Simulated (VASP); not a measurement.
# Gd (Im-3m) in VASP: further runs

Gd is run at these levels: PBE; tasks: single point.

Program: VASP 6.6.1. These are calculated values, not measurements. Logs are shortened: lines on timing, memory, paths and dates and some standing lists are left out, and cuts for length are marked.

## Step 1: The cell of the first run

The structure is cubic, space group Im-3m (No. 229). Conventional cell: a = 4.057 Å, b = 4.057 Å, c = 4.057 Å, α = 90.00°, β = 90.00°, γ = 90.00°. Within 4.6 Å of Gd (site symmetry m-3m) lie 14 Gd at 3.51 to 4.06 Å.

This isn't the form of Gd at room conditions, which is hcp.

## Step 2: Single point, PBE, collinear spin, ferromagnetic start (33.38 Å³/atom)

The input, POSCAR:

```
Gd
1.0
   -2.0282941076      2.0282941076      2.0282941076
    2.0282941076     -2.0282941076      2.0282941076
    2.0282941076      2.0282941076     -2.0282941076
Gd
1
Direct
    0.0000000000      0.0000000000      0.0000000000
```

The input, INCAR.step1:

```
ALGO = Normal ; EDIFF = 1E-6
ENCUT = 520 ; GGA = PE
ISIF = 2 ; ISMEAR = -1
ISPIN = 2 ; LASPH = True
LCHARG = True ; LMAXMIX = 6
LREAL = False ; LWAVE = False
MAGMOM = 7 ; NBANDS = 19
NELM = 150 ; PREC = Accurate
SIGMA = 0.08
```

The input, KPOINTS.step1:

```
k-points
0
Gamma
  15 15 15
```

The input, INCAR.step2:

```
ALGO = Normal ; EDIFF = 1E-6
ENCUT = 520 ; GGA = PE
ICHARG = 11 ; ISIF = 2
ISMEAR = -5 ; ISPIN = 2
LASPH = True ; LCHARG = False
LMAXMIX = 6 ; LORBIT = 10
LREAL = False ; LWAVE = False
MAGMOM = 7 ; NEDOS = 1001
NELM = 150 ; PREC = Accurate
SIGMA = 0.08
```

The input, KPOINTS.step2:

```
k-points
0
Gamma
  23 23 23
```

Potentials or basis: VASP PAW PBE potentials, release 64 (Gd).

Command:

```sh
cat potpaw_PBE.64/Gd/POTCAR > POTCAR
cp INCAR.step1 INCAR
cp KPOINTS.step1 KPOINTS
mpirun -np 1 vasp_std > vasp.out
cp INCAR.step2 INCAR
cp KPOINTS.step2 KPOINTS
mpirun -np 1 vasp_std > vasp.out
```

OUTCAR:

```text
EDIFF = 1E-6
   ENCUT = 520
   GGA = PE
   ICHARG = 11
   ISIF = 2
   ISMEAR = -5
   ISPIN = 2
   LASPH = True
   LORBIT = 10
   LREAL = False
   NELM = 150
   PREC = Accurate

 ion  position               nearest neighbor table
   1  0.000  0.000  0.000-

  LATTYP: Found a body centered cubic cell.
 ALAT       =     4.0565882152

  Lattice vectors:

 A1 = (  -2.0282941076,   2.0282941076,   2.0282941076)
 A2 = (   2.0282941076,  -2.0282941076,   2.0282941076)
 A3 = (   2.0282941076,   2.0282941076,  -2.0282941076)

Analysis of symmetry for initial positions (statically):
=====================================================================
 Subroutine PRICEL returns:
 Original cell was already a primitive cell.

 Routine SETGRP: Setting up the symmetry group for a
 body centered cubic supercell.

 Subroutine GETGRP returns: Found 48 space group operations
 (whereof 48 operations were pure point group operations)
 out of a pool of 48 trial point group operations.

The static configuration has the point symmetry O_h .

Analysis of symmetry for dynamics (positions and initial velocities):
=====================================================================
 Subroutine PRICEL returns:
 Original cell was already a primitive cell.

 Routine SETGRP: Setting up the symmetry group for a
 body centered cubic supercell.

 Subroutine GETGRP returns: Found 48 space group operations
 (whereof 48 operations were pure point group operations)
 out of a pool of 48 trial point group operations.

The dynamic configuration has the point symmetry O_h .

Analysis of structural, dynamic, and magnetic symmetry:
=====================================================================
 Subroutine PRICEL returns:
 Original cell was already a primitive cell.

 Routine SETGRP: Setting up the symmetry group for a
 body centered cubic supercell.

 Subroutine GETGRP returns: Found 48 space group operations
 (whereof 48 operations were pure point group operations)
 out of a pool of 48 trial point group operations.

The overall configuration has the point symmetry O_h .

 Subroutine INISYM returns: Found 48 space group operations
 (whereof 48 operations are pure point group operations),
 and found     1 'primitive' translations

----------------------------------------------------------------------------------------

                                     Primitive cell

  volume of cell :      33.3774

  direct lattice vectors                    reciprocal lattice vectors
    -2.028294108  2.028294108  2.028294108     0.000000000  0.246512573  0.246512573
     2.028294108 -2.028294108  2.028294108     0.246512573  0.000000000  0.246512573
     2.028294108  2.028294108 -2.028294108     0.246512573  0.246512573  0.000000000

  length of vectors
     3.513108447  3.513108447  3.513108447     0.348621425  0.348621425  0.348621425

  position of ions in fractional coordinates (direct lattice)
     0.000000000  0.000000000  0.000000000

  ion indices of the primitive-cell ions
   primitive index   ion index
                 1           1

----------------------------------------------------------------------------------------

 KPOINTS: k-points

Automatic generation of k-mesh.
 Grid dimensions read from file:
 generate k-points for:   23   23   23

 Generating k-lattice:

  Cartesian coordinates                     Fractional coordinates (reciprocal lattice)
     0.000000000  0.010717938  0.010717938     0.043478261  0.000000000  0.000000000
     0.010717938  0.000000000  0.010717938     0.000000000  0.043478261  0.000000000
     0.010717938  0.010717938  0.000000000     0.000000000  0.000000000  0.043478261

  Length of vectors
     0.015157453  0.015157453  0.015157453

  Shift w.r.t. Gamma in fractional coordinates (k-lattice)
     0.000000000  0.000000000  0.000000000

 TETIRR: Found  14515 inequivalent tetrahedra from    73002

 Subroutine IBZKPT returns following result:
 ===========================================

 Found    364 irreducible k-points:

 Following reciprocal coordinates:
            Coordinates               Weight
  0.000000  0.000000  0.000000      1.000000
  0.043478  0.000000  0.000000     12.000000
  0.086957  0.000000  0.000000     12.000000
  0.130435  0.000000  0.000000     12.000000
  0.173913  0.000000  0.000000     12.000000
  0.217391  0.000000  0.000000     12.000000
[... 16 lines left out ...]
  0.478261  0.043478  0.000000     24.000000
  0.086957  0.086957  0.000000     24.000000
 [... further k-points ...]
   k-points           NKPTS =    364   k-points in BZ     NKDIM =    364   number of bands    NBANDS=     17
   number of dos      NEDOS =   1001   number of ions     NIONS =      1
   total plane-waves  NPLWV =  21952
   dimension x,y,z NGX =    28 NGY =   28 NGZ =   28
   dimension x,y,z NGXF=    56 NGYF=   56 NGZF=   56
   ions per type =               1
   NGX,Y,Z   is equivalent  to a cutoff of  13.25, 13.25, 13.25 a.u.
   NGXF,Y,Z  is equivalent  to a cutoff of  26.50, 26.50, 26.50 a.u.
 SYSTEM =  unknown system
   PREC   = accura    normal or accurate (medium, high low for compatibility)
   ISTART =      0    job   : 0-new  1-cont  2-samecut
   ICHARG =     11    charge: 1-file 2-atom 10-const
   ISPIN  =      2    spin polarized calculation?
   LNONCOLLINEAR =      F non collinear calculations
   LSORBIT =      F    spin-orbit coupling
   LASPH  =      T    aspherical Exc in radial PAW
   ENCUT  =  520.0 eV  38.22 Ry    6.18 a.u.   6.53  6.53  6.53*2*pi/ulx,y,z
   NELM   =    150;   NELMIN=  2; NELMDL=  0     # of ELM steps
   EDIFF  = 0.1E-05   stopping-criterion for ELM
   LREAL  =      F    real-space projection
   EDIFFG = 0.1E-04   stopping-criterion for IOM
   NSW    =      0    number of steps for IOM
   IBRION =     -1    ionic relax: 0-MD 1-quasi-New 2-CG
   NFREE  =      0    steps in history (QN), initial steepest desc. (CG)
   ISIF   =      2    stress and relaxation
   ISYM   =      2    0-nonsym 1-usesym 2-fastsym
   POTIM  = 0.5000    time-step for ionic-motion
   TEBEG  =    0.0;   TEEND  =   0.0 temperature during run
   PSTRESS=    0.0 pullay stress
   NELECT =      18.0000    total number of electrons
   NUPDOWN=      -1.0000    fix difference up-down
   EMIN   =  10.00;   EMAX   =-10.00  energy-range for DOS
   EFERMI =   0.00;   METHOD = LEGACY
   ISMEAR =    -5;   SIGMA  =   0.08  broadening in eV -4-tet -1-fermi 0-gaus
   EFERMI_NEDOS =   21; number of points for ismear=-14 and -15
   IALGO  =     38    algorithm
   IMIX   =      4    mixing-type and parameters
     AMIX     =   0.40;   BMIX     =  1.00
     AMIX_MAG =   1.60;   BMIX_MAG =  1.00
  volume/ion in A,a.u.               =      33.38       225.24
  Fermi-wavevector in a.u.,A,eV,Ry     =   1.332544  2.518142 24.159488  1.775672
  Thomas-Fermi vector in A             =   2.461470
   LORBIT       =     10    0 simple, 1 ext, 2 COOP (PROOUT), +10 PAW based schemes
   GGA     = PE    functional components
   LHFCALC =     F    Hartree Fock is set to
   AEXX    =    0.0000 exact exchange contribution
   IVDW    =     0    specifies the selected vdW correction
   LEPSILON=     F    determine dielectric tensor
   LRPA    =     F    only Hartree local field effects (RPA)
 spin polarized calculation
 Fermi weights with tetrahedron method with Bloechl corrections
  energy-cutoff  :      520.00
  volume of cell :       33.38
 maximum number of plane-waves:       935

 number of electron      18.0000009 magnetization       7.6257891

 Free energy of the ion-electron system (eV)
  ---------------------------------------------------
  ext. energy  EPLUGINS =         0.00000000
  ---------------------------------------------------
  free energy    TOTEN  =       -11.61377810 eV

  energy without entropy =      -11.61377810  energy(sigma->0) =      -11.61377810

 E-fermi :   2.9532     XC(G=0):  -9.9347

 val. band max:        2.9945531731   @ k =  -0.4348  -0.4348   0.0870
 cond. band min:       2.9161879918   @ k =  -0.3478  -0.4348   0.1304
 fundamental gap:     -0.0783651813
 Fermi energy:         2.9531718492

 spin component 1

 k-point     1 :       0.0000    0.0000    0.0000
  band No.  band energies     occupation
      1     -42.3591      1.00000
      2     -19.3934      1.00000
      3     -19.3934      1.00000
      4     -19.3934      1.00000
      5      -2.1300      1.00000
      6      -1.9517      1.00000
[... 9 lines left out ...]
     16       6.4489      0.00000
     17       6.4489      0.00000

 k-point     2 :       0.0435    0.0000    0.0000
  band No.  band energies     occupation
      1     -42.3579      1.00000
      2     -19.4070      1.00000
      3     -19.3976      1.00000
      4     -19.3935      1.00000
      5      -2.0760      1.00000
      6      -1.9510      1.00000
[... 9 lines left out ...]
     16       6.3826      0.00000
     17       6.4490      0.00000
[... 421 lines left out ...]
 k-point    24 :       0.0870    0.0870    0.0000
  band No.  band energies     occupation
      1     -42.3457      1.00000
      2     -19.5431      1.00000
      3     -19.4280      1.00000
      4     -19.4064      1.00000
      5      -1.9441      1.00000
      6      -1.9355      1.00000
[... 9 lines left out ...]
     16       5.9294      0.00000
     17       6.5391      0.00000

 [... further k-points ...]

 spin component 2

 k-point     1 :       0.0000    0.0000    0.0000
  band No.  band energies     occupation
      1     -39.1169      1.00000
      2     -16.9884      1.00000
      3     -16.9884      1.00000
      4     -16.9884      1.00000
      5      -1.2420      1.00000
      6       3.3286      0.00000
[... 9 lines left out ...]
     16       7.5220      0.00000
     17       7.5220      0.00000

 k-point     2 :       0.0435    0.0000    0.0000
  band No.  band energies     occupation
      1     -39.1154      1.00000
      2     -17.0050      1.00000
      3     -16.9933      1.00000
      4     -16.9885      1.00000
      5      -1.1852      1.00000
      6       3.3258      0.00000
[... 9 lines left out ...]
     16       7.4562      0.00000
     17       7.5258      0.00000
[... 421 lines left out ...]
 k-point    24 :       0.0870    0.0870    0.0000
  band No.  band energies     occupation
      1     -39.1001      1.00000
      2     -17.1711      1.00000
      3     -17.0295      1.00000
      4     -17.0044      1.00000
      5      -0.5955      1.00000
      6       3.2967      0.00000
[... 9 lines left out ...]
     16       7.0289      0.00000
     17       7.6566      0.00000

 [... further k-points ...]
[... 5 lines left out ...]
  --------------------------------------------------------------------------------------
  -------------------------------------------------------------------------------------
  Total       -0.9997111     -0.9997111     -0.9997111      0.0000000      0.0000000      0.0000000
  in kB      -47.9879629    -47.9879629    -47.9879629      0.0000000      0.0000000      0.0000000
  external PRESSURE =     -47.9879629 kB  Pullay stress =       0.0000000 kB

 VOLUME and BASIS-vectors are now :
 -----------------------------------------------------------------------------
  energy-cutoff  :      520.00
  volume of cell :       33.38
      direct lattice vectors                 reciprocal lattice vectors
    -2.028294108  2.028294108  2.028294108     0.000000000  0.246512573  0.246512573
     2.028294108 -2.028294108  2.028294108     0.246512573  0.000000000  0.246512573
     2.028294108  2.028294108 -2.028294108     0.246512573  0.246512573  0.000000000

 POSITION                                       TOTAL-FORCE (eV/Angst)
 -----------------------------------------------------------------------------------
      0.00000      0.00000      0.00000        -0.000000      0.000000     -0.000000
 -----------------------------------------------------------------------------------
    total drift:                               -0.000000     -0.000000      0.000000

  FREE ENERGIE OF THE ION-ELECTRON SYSTEM (eV)
  ---------------------------------------------------
  free  energy   TOTEN  =       -11.6137780951 eV

  energy  without entropy=      -11.6137780951  energy(sigma->0) =      -11.61377810

 total charge

# of ion       s       p       d       f       tot
--------------------------------------------------
    1        2.072   5.562   0.588   6.964  15.185

 magnetization (x)

# of ion       s       p       d       f       tot
--------------------------------------------------
    1        0.001  -0.056   0.246   6.836   7.027
```

Run time: 6.5 min. Hardware: 1 thread of AMD EPYC 9R45 (Zen 5), shared host; peak memory 0.49 GiB.

What came out:

| Quantity | Value |
| --- | --- |
| Net moment | 7.63 μB per cell |
| Site moments | Gd +7.03 μB |
| Valence electrons inside the program's atomic spheres | Gd 15.19 |

Levels at points of the mesh, in eV from the Fermi level:
Spin up:
| k point | band 10 | band 11 | band 12 | band 13 | band 14 | band 15 | band 16 | band 17 |
| --- | --- | --- | --- | --- | --- | --- | --- | --- |
| (0.00, 0.00, 0.00) | -4.78 | -4.78 | -4.75 | 1.28 | 1.28 | 1.28 | 3.50 | 3.50 |
Spin down:
```
           k point  band 2  band 3  band 4  band 5  band 6  band 7  band 8  band 9
(0.00, 0.00, 0.00)  -19.94  -19.94  -19.94   -4.20    0.38    0.38    0.38    0.68
```

Caveat: spin-orbit coupling is left out, which moves the levels of the heavy elements; semilocal functionals describe open f shells poorly, which spoils levels, moments and volumes.

## Step 3: Single point, PBE, collinear spin, ferromagnetic start (33.38 Å³/atom)

POSCAR is that of step 2.

INCAR.step1 is that of step 2.

KPOINTS.step1 is that of step 2.

INCAR.step2 is that of step 2.

KPOINTS.step2 is that of step 2.

Potentials or basis: VASP PAW PBE potentials, release 64 (Gd).

Command:

```sh
cat potpaw_PBE.64/Gd/POTCAR > POTCAR
cp INCAR.step1 INCAR
cp KPOINTS.step1 KPOINTS
mpirun -np 1 vasp_std > vasp.out
cp INCAR.step2 INCAR
cp KPOINTS.step2 KPOINTS
mpirun -np 1 vasp_std > vasp.out
```

OUTCAR:

```text
EDIFF = 1E-6
   ENCUT = 520
   GGA = PE
   ICHARG = 11
   ISIF = 2
   ISMEAR = -5
   ISPIN = 2
   LASPH = True
   LORBIT = 10
   LREAL = False
   NELM = 150
   PREC = Accurate

 ion  position               nearest neighbor table
   1  0.000  0.000  0.000-

  LATTYP: Found a body centered cubic cell.
 ALAT       =     4.0565882152

  Lattice vectors:

 A1 = (  -2.0282941076,   2.0282941076,   2.0282941076)
 A2 = (   2.0282941076,  -2.0282941076,   2.0282941076)
 A3 = (   2.0282941076,   2.0282941076,  -2.0282941076)

Analysis of symmetry for initial positions (statically):
=====================================================================
 Subroutine PRICEL returns:
 Original cell was already a primitive cell.

 Routine SETGRP: Setting up the symmetry group for a
 body centered cubic supercell.

 Subroutine GETGRP returns: Found 48 space group operations
 (whereof 48 operations were pure point group operations)
 out of a pool of 48 trial point group operations.

The static configuration has the point symmetry O_h .

Analysis of symmetry for dynamics (positions and initial velocities):
[... 661 lines left out ...]
 [... further k-points ...]

 spin component 2

 k-point     1 :       0.0000    0.0000    0.0000
  band No.  band energies     occupation
      1     -39.1169      1.00000
      2     -16.9884      1.00000
      3     -16.9884      1.00000
      4     -16.9884      1.00000
      5      -1.2420      1.00000
      6       3.3286      0.00000
[... 459 lines left out ...]
      6       3.2967      0.00000
[... 9 lines left out ...]
     16       7.0289      0.00000
     17       7.6566      0.00000

 [... further k-points ...]

------------------------ aborting loop because EDIFF is reached ----------------------------------------

  FORCE on cell =-STRESS in cart. coord.  units (eV):
  Direction    XX          YY          ZZ          XY          YZ          ZX
  --------------------------------------------------------------------------------------
  -------------------------------------------------------------------------------------
  Total       -0.9997111     -0.9997111     -0.9997111      0.0000000      0.0000000      0.0000000
  in kB      -47.9879629    -47.9879629    -47.9879629      0.0000000      0.0000000      0.0000000
  external PRESSURE =     -47.9879629 kB  Pullay stress =       0.0000000 kB

 VOLUME and BASIS-vectors are now :
 -----------------------------------------------------------------------------
  energy-cutoff  :      520.00
  volume of cell :       33.38
      direct lattice vectors                 reciprocal lattice vectors
    -2.028294108  2.028294108  2.028294108     0.000000000  0.246512573  0.246512573
     2.028294108 -2.028294108  2.028294108     0.246512573  0.000000000  0.246512573
     2.028294108  2.028294108 -2.028294108     0.246512573  0.246512573  0.000000000

 POSITION                                       TOTAL-FORCE (eV/Angst)
 -----------------------------------------------------------------------------------
      0.00000      0.00000      0.00000        -0.000000      0.000000     -0.000000
 -----------------------------------------------------------------------------------
    total drift:                               -0.000000     -0.000000      0.000000

  FREE ENERGIE OF THE ION-ELECTRON SYSTEM (eV)
  ---------------------------------------------------
  free  energy   TOTEN  =       -11.6137780951 eV

  energy  without entropy=      -11.6137780951  energy(sigma->0) =      -11.61377810

 total charge

# of ion       s       p       d       f       tot
--------------------------------------------------
    1        2.072   5.562   0.588   6.964  15.185

 magnetization (x)

# of ion       s       p       d       f       tot
--------------------------------------------------
    1        0.001  -0.056   0.246   6.836   7.027
```

OUTCAR.step1:

```text
EDIFF = 1E-6
   ENCUT = 520
   GGA = PE
   ISIF = 2
   ISMEAR = -1
   ISPIN = 2
[... 1292 lines left out ...]

 POSITION                                       TOTAL-FORCE (eV/Angst)
 -----------------------------------------------------------------------------------
      0.00000      0.00000      0.00000        -0.000000      0.000000      0.000000
 -----------------------------------------------------------------------------------
    total drift:                                0.000000      0.000000      0.000000

  FREE ENERGIE OF THE ION-ELECTRON SYSTEM (eV)
  ---------------------------------------------------
  free  energy   TOTEN  =       -11.6353243895 eV

  energy  without entropy=      -11.5868375883  energy(sigma->0) =      -11.61108099
```

Run time: 7.2 min. Hardware: 1 thread of AMD EPYC 9R45 (Zen 5), shared host; peak memory 0.49 GiB.

Results:

- Net moment: 7.63 μB per cell
- Site moments: Gd +7.03 μB
- Valence electrons inside the program's atomic spheres: Gd 15.19

Caveat: spin-orbit coupling is left out, which moves the levels of the heavy elements; semilocal functionals describe open f shells poorly, which spoils levels, moments and volumes.
